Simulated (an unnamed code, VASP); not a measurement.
## Sr in VASP and in the unnamed code

The input INCAR:

```
PREC = Accurate
ENCUT = 520
EDIFF = 1E-6
ISMEAR = 0
SIGMA = 0.1
LREAL = False
LASPH = True
NELM = 100
ALGO = Fast
ISIF = 2
LWAVE = False
LCHARG = True
GGA = PE
LELF = True
LVHAR = True
NBANDS = 28
```

Contents of KPOINTS:

```
regular mesh
0
Gamma
  8 8 8
```

Contents of POSCAR:

```
Sr
1.0
   -3.9701662040      3.9701662040      3.5221167074
    3.9701662040     -3.9701662040      3.5221167074
    3.9701662040      3.9701662040     -3.5221167074
Sr
4
Direct
    0.1594483589      0.6594483589      0.8188967078
    0.8405516411      0.3405516411      0.1811032922
    0.6594483589      0.8405516411      0.5000000000
    0.3405516411      0.1594483589      0.5000000000
```

Input for the unnamed code:

```yaml
crystal:
  lattice:
    - [-3.970166204, 3.970166204, 3.5221167074]
    - [3.970166204, -3.970166204, 3.5221167074]
    - [3.970166204, 3.970166204, -3.5221167074]
  atoms:
    - { symbol: Sr, position: [0.1594483589, 0.6594483589, 0.8188967078] }
    - { symbol: Sr, position: [0.8405516411, 0.3405516411, 0.1811032922] }
    - { symbol: Sr, position: [0.6594483589, 0.8405516411, 0.5] }
    - { symbol: Sr, position: [0.3405516411, 0.1594483589, 0.5] }
basis:
  ecutwfc: 420
kpoints:
  mp_grid: { grid: [8, 8, 8] }
hamiltonian:
  xc: pbe
scf:
  occupations: { method: gaussian, width: 0.1 }
output:
  forces: true
  stress: true
  eigenvalues: true
```

Alike in both runs: task single point; functional PBE; k mesh 8 × 8 × 8; occupations gaussian, width 0.1 eV; no spin polarisation.

|  | VASP | unnamed code |
| --- | --- | --- |
| version | VASP 6.6.1 | unnamed code |
| potentials or method | VASP PAW PBE potentials, release 64 (Sr_sv) | scalar-relativistic, plane waves, PAW |
| plane-wave cutoff (eV) | 520 | 420 |
| valence electrons in the cell | 40 | 40 |

```tsv
	VASP	unnamed code	unnamed code less VASP
gap on the k mesh at the Fermi level (eV)	none	none	-
pressure (GPa)	1.0	1.0	0.00
traceless stress, the component that is largest in VASP (GPa)	-0.79	-0.78	+0.003
rms of the force components (eV/Å)	0.304	0.303	-0.0010
```

Atom by atom the forces differ by 0.001 eV/Å (rms over components). A gap of «none» marks a metal or a gap that the smearing closes. With one functional, cell and mesh, what is left measures potentials, basis and numerics.

Run times:

- unnamed code: 8.3 s of wall time on 1 thread (processor not recorded), started by `dft run input.yaml --threads 1 --pin off --max-ram 1331MiB --backend cpu --events-out ev --progress --plain --runs-dir out`.

Each time is that of a single run on a host shared with other jobs, which can slow it. A run may also have computed things that aren't shown. The unnamed code was a development build.
